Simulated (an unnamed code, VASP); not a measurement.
TiH5: VASP beside the unnamed code

```
Ti H
1.0
     0.00000    2.42980    2.42980
     2.42980    0.00000    2.42980
     2.42980    2.42980    0.00000
Ti H
1 5
Direct
  0.00000 0.00000 0.00000
  0.75000 0.75000 0.75000
  0.37326 0.37326 0.88022
  0.37326 0.88022 0.37326
  0.37326 0.37326 0.37326
  0.88022 0.37326 0.37326
```

Change from the starting cell: species swapped into the ZrCu5 type (F-43m, No. 216).

Alike in both runs: functional PBE; k mesh 6 × 6 × 6; occupations gaussian, width 0.1 eV; no spin polarisation.

The unnamed code relaxed the structure, and its values are those at the end. VASP's run is a single point on that final structure, the one shown.

|  | VASP | unnamed code |
| --- | --- | --- |
| version | VASP 6.6.1 | unnamed code |
| potentials or method | VASP PAW PBE potentials, release 64 (Ti_sv, H) | scalar-relativistic, plane waves, PAW |
| plane-wave cutoff (eV) | 500 | 420 |
| valence electrons in the cell | 17 | 17 |

```csv
,VASP,unnamed code,unnamed code less VASP
gap on the k mesh at the Fermi level (eV),none,none,-
pressure (GPa),-0.6,-0.3,+0.27
rms of the force components (eV/Å),0.008,0.008,+0.0004
```

A gap of «none» marks a metal or a gap that the smearing closes.

The k mesh is coarse, so the values compare programs but aren't converged.

Cost of the runs:

- unnamed code: 8.2 s of wall time on 1 thread of an Intel Xeon Platinum 8488C (Sapphire Rapids), started by `dft run input.yaml --threads 1 --pin off --max-ram 2560MiB --backend cpu --events-out ev --progress --plain --runs-dir out`.

Each time is that of a single run on a host shared with other jobs, which can slow it. The unnamed code's time covers its whole relaxation, of 8 steps. The unnamed code was a development build.
